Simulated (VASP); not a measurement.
# AlAs (F-43m) in VASP: settings compared

The runs below take AlAs through single point, with PBEsol, RPBE+D3(BJ).

Everything below comes from runs of VASP 6.6.1. Logs are shortened: lines on timing, memory, paths and dates and some standing lists are left out, and cuts for length are marked.

## Step 1: The cell of the first run

Symmetry: F-43m, No. 216, cubic system. Conventional cell: a = 5.584 Å, b = 5.584 Å, c = 5.584 Å, α = 90.00°, β = 90.00°, γ = 90.00°. Within 3.2 Å of As (site symmetry -43m) lie 4 Al at 2.42 Å. Within 3.2 Å of Al (site symmetry -43m) lie 4 As at 2.42 Å.

## Step 2: Single point, PBEsol

INCAR reads:

```
  ALGO = Normal
  EDIFF = 1E-6
  ENCUT = 500
  GGA = PS
  GGA_COMPAT = F
  ISIF = 2
  ISMEAR = -1
  LASPH = T
  LCHARG = T
  LELF = T
  LREAL = F
  LVHAR = T
  LWAVE = F
  NBANDS = 11
  NELM = 120
  PREC = Accurate
  SIGMA = 0.05
```

KPOINTS reads:

```
k-points
0
Gamma
  8 8 8
```

POSCAR reads:

```
AlAs
1.0
    0.0000000000      2.7921466621      2.7921466621
    2.7921466621      0.0000000000      2.7921466621
    2.7921466621      2.7921466621      0.0000000000
As Al
1 1
Direct
    0.7500000000      0.7500000000      0.7500000000
    0.0000000000      0.0000000000      0.0000000000
```

Potentials or basis: VASP PAW PBE potentials, release 64 (As, Al).

Started as:

```bash
$ cat potpaw_PBE.64/As/POTCAR potpaw_PBE.64/Al/POTCAR > POTCAR
$ mpirun -np 1 vasp_std > vasp.out
```

OUTCAR:

```text
EDIFF = 1E-6
   ENCUT = 500
   GGA = PS
   ISIF = 2
   ISMEAR = -1
   LASPH = T
   LREAL = F
   NELM = 120
   PREC = Accurate

 ion  position               nearest neighbor table
   1  0.750  0.750  0.750-   2 2.42   2 2.42   2 2.42   2 2.42
   2  0.000  0.000  0.000-   1 2.42   1 2.42   1 2.42   1 2.42

  LATTYP: Found a face centered cubic cell.
 ALAT       =     5.5842933242

  Lattice vectors:

 A1 = (   0.0000000000,   2.7921466621,   2.7921466621)
 A2 = (   2.7921466621,   0.0000000000,   2.7921466621)
 A3 = (   2.7921466621,   2.7921466621,   0.0000000000)

Analysis of symmetry for initial positions (statically):
=====================================================================
 Subroutine PRICEL returns:
 Original cell was already a primitive cell.

 Routine SETGRP: Setting up the symmetry group for a
 face centered cubic supercell.

 Subroutine GETGRP returns: Found 24 space group operations
 (whereof 24 operations were pure point group operations)
 out of a pool of 48 trial point group operations.

The static configuration has the point symmetry T_d .

Analysis of symmetry for dynamics (positions and initial velocities):
=====================================================================
 Subroutine PRICEL returns:
 Original cell was already a primitive cell.

 Routine SETGRP: Setting up the symmetry group for a
 face centered cubic supercell.

 Subroutine GETGRP returns: Found 24 space group operations
 (whereof 24 operations were pure point group operations)
 out of a pool of 48 trial point group operations.

The dynamic configuration has the point symmetry T_d .

 Subroutine INISYM returns: Found 24 space group operations
 (whereof 24 operations are pure point group operations),
 and found     1 'primitive' translations

----------------------------------------------------------------------------------------

                                     Primitive cell

  volume of cell :      43.5356

  direct lattice vectors                    reciprocal lattice vectors
     0.000000000  2.792146662  2.792146662    -0.179073688  0.179073688  0.179073688
     2.792146662  0.000000000  2.792146662     0.179073688 -0.179073688  0.179073688
     2.792146662  2.792146662  0.000000000     0.179073688  0.179073688 -0.179073688

  length of vectors
     3.948691678  3.948691678  3.948691678     0.310164726  0.310164726  0.310164726

  position of ions in fractional coordinates (direct lattice)
     0.750000000  0.750000000  0.750000000
     0.000000000  0.000000000  0.000000000

  ion indices of the primitive-cell ions
   primitive index   ion index
                 1           1
                 2           2

----------------------------------------------------------------------------------------

 KPOINTS: k-points

Automatic generation of k-mesh.
 Grid dimensions read from file:
 generate k-points for:    8    8    8

 Generating k-lattice:

  Cartesian coordinates                     Fractional coordinates (reciprocal lattice)
    -0.022384211  0.022384211  0.022384211     0.125000000  0.000000000  0.000000000
     0.022384211 -0.022384211  0.022384211     0.000000000  0.125000000  0.000000000
     0.022384211  0.022384211 -0.022384211     0.000000000  0.000000000  0.125000000

  Length of vectors
     0.038770591  0.038770591  0.038770591

  Shift w.r.t. Gamma in fractional coordinates (k-lattice)
     0.000000000  0.000000000  0.000000000

 Subroutine IBZKPT returns following result:
 ===========================================

 Found     29 irreducible k-points:

 Following reciprocal coordinates:
            Coordinates               Weight
  0.000000  0.000000  0.000000      1.000000
  0.125000  0.000000  0.000000      8.000000
  0.250000  0.000000  0.000000      8.000000
  0.375000  0.000000  0.000000      8.000000
  0.500000  0.000000  0.000000      4.000000
  0.125000  0.125000  0.000000      6.000000
[... 16 lines left out ...]
  0.500000  0.250000  0.125000     48.000000
 -0.375000  0.250000  0.125000     24.000000
 [... further k-points ...]
   k-points           NKPTS =     29   k-points in BZ     NKDIM =     29   number of bands    NBANDS=     11
   number of dos      NEDOS =    301   number of ions     NIONS =      2
   total plane-waves  NPLWV =  27000
   dimension x,y,z NGX =    30 NGY =   30 NGZ =   30
   dimension x,y,z NGXF=    60 NGYF=   60 NGZF=   60
   ions per type =               1   1
   NGX,Y,Z   is equivalent  to a cutoff of  12.63, 12.63, 12.63 a.u.
   NGXF,Y,Z  is equivalent  to a cutoff of  25.26, 25.26, 25.26 a.u.
 SYSTEM =  unknown system
   PREC   = accura    normal or accurate (medium, high low for compatibility)
   ISTART =      0    job   : 0-new  1-cont  2-samecut
   ICHARG =      2    charge: 1-file 2-atom 10-const
   ISPIN  =      1    spin polarized calculation?
   LNONCOLLINEAR =      F non collinear calculations
   LSORBIT =      F    spin-orbit coupling
   LASPH  =      T    aspherical Exc in radial PAW
   ENCUT  =  500.0 eV  36.75 Ry    6.06 a.u.   7.20  7.20  7.20*2*pi/ulx,y,z
   NELM   =    120;   NELMIN=  2; NELMDL= -5     # of ELM steps
   EDIFF  = 0.1E-05   stopping-criterion for ELM
   LREAL  =      F    real-space projection
   EDIFFG = 0.1E-04   stopping-criterion for IOM
   NSW    =      0    number of steps for IOM
   IBRION =     -1    ionic relax: 0-MD 1-quasi-New 2-CG
   NFREE  =      0    steps in history (QN), initial steepest desc. (CG)
   ISIF   =      2    stress and relaxation
   ISYM   =      2    0-nonsym 1-usesym 2-fastsym
   POTIM  = 0.5000    time-step for ionic-motion
   TEBEG  =    0.0;   TEEND  =   0.0 temperature during run
   PSTRESS=    0.0 pullay stress
   NELECT =       8.0000    total number of electrons
   NUPDOWN=      -1.0000    fix difference up-down
   EMIN   =  10.00;   EMAX   =-10.00  energy-range for DOS
   EFERMI =   0.00;   METHOD = LEGACY
   ISMEAR =    -1;   SIGMA  =   0.05  broadening in eV -4-tet -1-fermi 0-gaus
   EFERMI_NEDOS =   21; number of points for ismear=-14 and -15
   IALGO  =     38    algorithm
   IMIX   =      4    mixing-type and parameters
     AMIX     =   0.40;   BMIX     =  1.00
     AMIX_MAG =   1.60;   BMIX_MAG =  1.00
  volume/ion in A,a.u.               =      21.77       146.90
  Fermi-wavevector in a.u.,A,eV,Ry     =   0.930729  1.758823 11.786136  0.866257
  Thomas-Fermi vector in A             =   2.057148
   LORBIT       =      0    0 simple, 1 ext, 2 COOP (PROOUT), +10 PAW based schemes
   GGA     = PS    functional components
   LHFCALC =     F    Hartree Fock is set to
   AEXX    =    0.0000 exact exchange contribution
   IVDW    =     0    specifies the selected vdW correction
   LEPSILON=     F    determine dielectric tensor
   LRPA    =     F    only Hartree local field effects (RPA)
 non-spin polarized calculation
  energy-cutoff  :      500.00
  volume of cell :       43.54
 maximum number of plane-waves:      1124
 NGX is ok and might be reduce to    30
   NGX = 15   NGY = 15   NGZ = 15

 number of electron       8.0000001 magnetization

 Free energy of the ion-electron system (eV)
  ---------------------------------------------------
  ext. energy  EPLUGINS =         0.00000000
  ---------------------------------------------------
  free energy    TOTEN  =       -10.03577317 eV

  energy without entropy =      -10.03577310  energy(sigma->0) =      -10.03577314

 E-fermi :   4.7853     XC(G=0):  -9.3536

 val. band max:        4.1555557143   @ k =   0.0000   0.0000   0.0000
 cond. band min:       5.4007846250   @ k =   0.5000   0.5000   0.0000
 fundamental gap:      1.2452289106
 Fermi energy:         4.7852882811

 k-point     1 :       0.0000    0.0000    0.0000
  band No.  band energies     occupation
      1      -7.9668      2.00000
      2       4.1556      1.99999
      3       4.1556      1.99999
      4       4.1556      1.99999
      5       6.4588      0.00000
      6       8.4882      0.00000
      7       8.4882      0.00000
      8       8.4882      0.00000
      9      13.0956      0.00000
     10      13.2270      0.00000
     11      13.2270      0.00000

 k-point     2 :       0.1250    0.0000    0.0000
  band No.  band energies     occupation
      1      -7.8051      2.00000
      2       2.7059      2.00000
      3       3.9872      2.00000
      4       3.9872      2.00000
      5       7.1450      0.00000
      6       8.7817      0.00000
      7       8.7817      0.00000
      8       8.9500      0.00000
      9      12.5735      0.00000
     10      12.5735      0.00000
     11      13.8155      0.00000

 k-point     3 :       0.2500    0.0000    0.0000
  band No.  band energies     occupation
      1      -7.3541      2.00000
      2       0.6692      2.00000
      3       3.6573      2.00000
      4       3.6573      2.00000
      5       6.8865      0.00000
      6       9.1106      0.00000
      7       9.1106      0.00000
      8      10.7824      0.00000
      9      12.4743      0.00000
     10      12.4743      0.00000
     11      13.5169      0.00000

 k-point     4 :       0.3750    0.0000    0.0000
  band No.  band energies     occupation
      1      -6.7634      2.00000
      2      -0.9582      2.00000
      3       3.3955      2.00000
      4       3.3955      2.00000
      5       6.5239      0.00000
      6       8.9487      0.00000
      7       8.9487      0.00000
      8      11.8476      0.00000
      9      13.8475      0.00000
     10      13.8475      0.00000
     11      14.0649      0.00000

 k-point     5 :       0.5000    0.0000    0.0000
  band No.  band energies     occupation
      1      -6.4420      2.00000
      2      -1.6349      2.00000
      3       3.3007      2.00000
      4       3.3007      2.00000
      5       6.3907      0.00000
      6       8.8144      0.00000
      7       8.8144      0.00000
      8      11.8066      0.00000
      9      15.5638      0.00000
     10      15.8464      0.00000
     11      15.8464      0.00000
[... 211 lines left out ...]
 k-point    21 :       0.5000    0.5000    0.0000
  band No.  band energies     occupation
      1      -5.8508      2.00000
      2      -1.4348      2.00000
      3       1.8762      2.00000
      4       1.8762      2.00000
      5       5.4008      0.00001
      6       6.3720      0.00000
      7      14.7519      0.00000
      8      14.7519      0.00000
      9      16.2821      0.00000
     10      16.9447      0.00000
     11      16.9447      0.00000

 k-point    22 :       0.3750    0.2500    0.1250
  band No.  band energies     occupation
      1      -6.9754      2.00000
      2       0.3085      2.00000
      3       2.0923      2.00000
      4       3.1341      2.00000
      5       7.7286      0.00000
      6       8.5861      0.00000
      7       9.4174      0.00000
      8      10.8059      0.00000
      9      12.4449      0.00000
     10      14.7350      0.00000
     11      16.4093      0.00000

 k-point    23 :       0.5000    0.2500    0.1250
  band No.  band energies     occupation
      1      -6.4412      2.00000
      2      -0.7662      2.00000
      3       1.4860      2.00000
      4       2.7258      2.00000
      5       7.8400      0.00000
      6       8.6443      0.00000
      7      10.0026      0.00000
      8      11.1150      0.00000
      9      13.6481      0.00000
     10      14.8528      0.00000
     11      16.4431      0.00000

 k-point    24 :      -0.3750    0.2500    0.1250
  band No.  band energies     occupation
      1      -6.1604      2.00000
      2      -1.2848      2.00000
      3       1.3353      2.00000
      4       2.5295      2.00000
      5       7.8491      0.00000
      6       8.3739      0.00000
      7      10.9616      0.00000
      8      11.8947      0.00000
      9      12.6269      0.00000
     10      15.2440      0.00000
     11      16.6197      0.00000

 [... further k-points ...]
[... 5 lines left out ...]
  --------------------------------------------------------------------------------------
  -------------------------------------------------------------------------------------
  Total        1.1381342      1.1381342      1.1381342      0.0000000     -0.0000000      0.0000000
  in kB       41.8850846     41.8850846     41.8850846      0.0000000     -0.0000000      0.0000000
  external PRESSURE =      41.8850846 kB  Pullay stress =       0.0000000 kB

 VOLUME and BASIS-vectors are now :
 -----------------------------------------------------------------------------
  energy-cutoff  :      500.00
  volume of cell :       43.54
      direct lattice vectors                 reciprocal lattice vectors
     0.000000000  2.792146662  2.792146662    -0.179073688  0.179073688  0.179073688
     2.792146662  0.000000000  2.792146662     0.179073688 -0.179073688  0.179073688
     2.792146662  2.792146662  0.000000000     0.179073688  0.179073688 -0.179073688

 POSITION                                       TOTAL-FORCE (eV/Angst)
 -----------------------------------------------------------------------------------
      4.18822      4.18822      4.18822        -0.000000     -0.000000     -0.000000
      0.00000      0.00000      0.00000         0.000000      0.000000      0.000000
 -----------------------------------------------------------------------------------
    total drift:                               -0.000000     -0.000000     -0.000000

  FREE ENERGIE OF THE ION-ELECTRON SYSTEM (eV)
  ---------------------------------------------------
  free  energy   TOTEN  =       -10.0357731736 eV

  energy  without entropy=      -10.0357731001  energy(sigma->0) =      -10.03577314
```

It took 20 s on 1 thread of Intel Xeon Platinum 8488C (Sapphire Rapids), shared host; peak memory 0.17 GiB.

Results:

| Item | Value |
| --- | --- |
| Free energy | -10.0358 eV |
| Pressure | 4.2 GPa |
| Band gap on the k mesh | 1.25 eV, indirect (least direct gap 2.30 eV) |

Caveat: the PAW data sets were made with another functional, which shifts forces and pressure a little. Expect the measured gap to be larger: semilocal functionals such as PBEsol lack the derivative discontinuity.

## Step 3: Single point, PBEsol

This run uses another cell than the first one, of 23.58 Å³/atom, 1.083 times its volume.

INCAR reads:

```
PREC = Accurate ; ENCUT = 500
EDIFF = 1E-6 ; ISMEAR = -1
SIGMA = 0.05 ; LREAL = False
LASPH = True ; NELM = 120
ALGO = Normal ; ISIF = 2
LWAVE = False ; LCHARG = False
GGA = PS ; NBANDS = 11
GGA_COMPAT = False
```

KPOINTS reads:

```
regular mesh
0
Gamma
  8 8 8
```

POSCAR reads:

```
AlAs
1.0
    0.0000000000      2.8676463766      2.8676463766
    2.8676463766      0.0000000000      2.8676463766
    2.8676463766      2.8676463766      0.0000000000
As Al
1 1
Direct
    0.7500000000      0.7500000000      0.7500000000
    0.0000000000      0.0000000000      0.0000000000
```

Potentials or basis: VASP PAW PBE potentials, release 64 (As, Al).

Started as:

```bash
$ cat potpaw_PBE.64/As/POTCAR potpaw_PBE.64/Al/POTCAR > POTCAR
$ mpirun -np 1 vasp_std > vasp.out
```

Run time: 17 s. Hardware: 1 thread of Intel Xeon Platinum 8488C (Sapphire Rapids), shared host; peak memory 0.17 GiB.

Results (log left out):

```
Free energy            : -10.0569 eV
Pressure               : -1.9 GPa
Band gap on the k mesh : 1.38 eV, indirect (least direct gap 1.68 eV)
```

Levels at points of the mesh, in eV from the valence-band top:
```
           k point  band 1  band 2  band 3  band 4  band 5  band 6  band 7  band 8
(0.00, 0.00, 0.00)  -11.67    0.00    0.00    0.00    1.68    4.20    4.20    4.20
(0.50, 0.00, 0.00)  -10.33   -5.43   -0.80   -0.80    1.94    4.60    4.60    7.50
(0.50, 0.50, 0.00)   -9.82   -5.31   -2.10   -2.10    1.38    2.21    9.98    9.98
```

Caveat: the PAW data sets were made with another functional, which shifts forces and pressure a little. As with any semilocal functional, this PBEsol gap is likely too small.

## Step 4: Single point, RPBE+D3(BJ)

This run uses another cell than the first one, of 20.80 Å³/atom, 0.956 times its volume.

INCAR reads:

```
SYSTEM = AlAs
PREC = Accurate ; ENCUT = 500
EDIFF = 1E-6 ; ISMEAR = -1
SIGMA = 0.05 ; LREAL = .False.
LASPH = .True. ; NELM = 120
ALGO = Normal ; ISIF = 2
LWAVE = .False. ; LCHARG = .False.
GGA = RP ; IVDW = 12
NBANDS = 11 ; GGA_COMPAT = .False.
```

KPOINTS reads:

```
Automatic mesh
0
Gamma
  8 8 8
  0 0 0
```

POSCAR reads:

```
AlAs
1.0
    0.0000000000      2.7502577010      2.7502577010
    2.7502577010      0.0000000000      2.7502577010
    2.7502577010      2.7502577010      0.0000000000
As Al
1 1
Direct
    0.7500000000      0.7500000000      0.7500000000
    0.0000000000      0.0000000000      0.0000000000
```

Started as:

```bash
$ cat potpaw_PBE.64/As/POTCAR potpaw_PBE.64/Al/POTCAR > POTCAR
$ mpirun -np 1 vasp_std > vasp.out
```

Run time: 16 s. Hardware: 1 thread of AMD EPYC 7R43 (Zen 3), shared host; peak memory 0.13 GiB.

The run converged. Its results:

| Item | Value |
| --- | --- |
| Free energy | -11.4490 eV |
| Pressure | 0.2 GPa |
| Band gap on the k mesh | 1.34 eV, indirect (least direct gap 2.90 eV) |
| Dispersion energy per atom | -1.427 eV |

Levels at points of the mesh, in eV from the valence-band top:
```tsv
k point	band 1	band 2	band 3	band 4	band 5	band 6	band 7	band 8
(0.00, 0.00, 0.00)	-12.34	0.00	0.00	0.00	2.90	4.47	4.47	4.47
(0.50, 0.00, 0.00)	-10.71	-5.94	-0.88	-0.88	2.57	4.76	4.76	8.02
(0.50, 0.50, 0.00)	-10.07	-5.72	-2.37	-2.37	1.34	2.36	11.07	11.07
```

Caveat: the PAW data sets were made with another functional, which shifts forces and pressure a little. A k mesh can miss the band edges.

## Step 5: The runs side by side

```tsv
level	cell	gap on the mesh (eV)	pressure (GPa)
PBEsol	a = 3.949 Å, angles 60.0°, 2 atoms	1.25	4.2
PBEsol	a = 4.055 Å, angles 60.0°, 2 atoms	1.38	-1.9
RPBE+D3(BJ)	a = 3.889 Å, angles 60.0°, 2 atoms	1.34	0.2
```

Alike in all rows: task single point; potentials or basis VASP PAW PBE potentials, release 64 (As, Al); no spin polarisation; k mesh 8 × 8 × 8; cutoff (eV) 500; smearing fermi-dirac 0.05 eV.

Caveats: the PAW data sets were made with another functional, which shifts forces and pressure a little.

Total energies depend on the potentials used, so only differences within one code and one set of settings carry meaning.
